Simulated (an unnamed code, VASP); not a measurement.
Two plane-wave programs on Sc2AlN3

INCAR

```
SYSTEM = Sc2AlN3
ALGO = Normal
EDIFF = 1E-7
EDIFFG = -0.04
ENCUT = 600
GGA = PE
IBRION = 2
ISIF = 3
ISMEAR = 0
LASPH = .TRUE.
LCHARG = .FALSE.
LREAL = .FALSE.
LWAVE = .FALSE.
NELM = 100
NSW = 90
PREC = Accurate
SIGMA = 0.1
```

Contents of KPOINTS:

```
k-points
0
G
  6 6 4
  0 0 0
```

The input POSCAR:

```
Sc2AlN3
1.0
    4.0711036200      0.0000000000      0.0000000000
   -2.0355518100      3.5256791600      0.0000000000
    0.0000000000      0.0000000000      6.4854015100
Sc Al N
2 1 3
Direct
    0.3333333300      0.6666666700      0.2521899900
    0.6666666700      0.3333333300      0.7478100100
    0.0000000000      0.0000000000      0.0000000000
    0.3333333300      0.6666666700      0.6439999900
    0.6666666700      0.3333333300      0.3560000100
    0.0000000000      0.0000000000      0.5000000000
```

Input for the unnamed code:

```yaml
crystal:
  lattice:
    - [4.07110362, 0.0, 0.0]
    - [-2.03555181, 3.52567916, 0.0]
    - [0.0, 0.0, 6.48540151]
  atoms:
    - { symbol: Sc, position: [0.33333333, 0.66666667, 0.25218999] }
    - { symbol: Sc, position: [0.66666667, 0.33333333, 0.74781001] }
    - { symbol: Al, position: [0.0, 0.0, 0.0] }
    - { symbol: "N", position: [0.33333333, 0.66666667, 0.64399999] }
    - { symbol: "N", position: [0.66666667, 0.33333333, 0.35600001] }
    - { symbol: "N", position: [0.0, 0.0, 0.5] }
basis:
  ecutwfc: 420
kpoints:
  mp_grid: { grid: [6, 6, 4] }
hamiltonian:
  xc: pbe
scf:
  occupations: { method: gaussian, width: 0.1 }
  lower_state_search: "off"
output:
  forces: true
  stress: true
  eigenvalues: true
relax:
  adjacent_minimum: "off"
  f_tol: 0.04
  max_steps: 70
  cell: { stress_tol: 0.4 }
```

Change from the starting cell: species swapped into the Li3PrBi2 type (P-3m1, No. 164).

Alike in both runs: task relaxation of cell and atoms; functional PBE; k mesh 6 × 6 × 4; occupations gaussian, width 0.1 eV; no spin polarisation.

|  | VASP | unnamed code |
| --- | --- | --- |
| version | VASP 6.6.1 | unnamed code |
| potentials or method | VASP PAW PBE potentials, release 64 (Sc_sv, Al, N), cutoff 600 eV | scalar-relativistic, plane waves, PAW |
| valence electrons in the cell | 40 | 40 |

|  | VASP | unnamed code | unnamed code less VASP |
| --- | --- | --- | --- |
| gap on the k mesh at the Fermi level, each at its own relaxed structure (eV) | 0.39 | 0.42 | +0.034 |
| relaxed volume (Å³/atom) | 10.52 | 10.48 | -0.039 |
| relaxed cell length with the largest relative difference (Å) | 3.107 | 3.103 | -0.0040 |

Noted on VASP's run: the volume moved by over 15 %.

Time and hardware:

- unnamed code: 55 s of wall time on 1 thread of an Arm Neoverse V2, started by `dft run input.yaml --threads 1 --pin off --max-ram 2560MiB --backend cpu --events-out ev --progress --plain --runs-dir out`.

Each run was timed once on a host shared with other jobs, which can slow it. The unnamed code's time covers its whole relaxation, of 16 steps. The unnamed code was a development build.
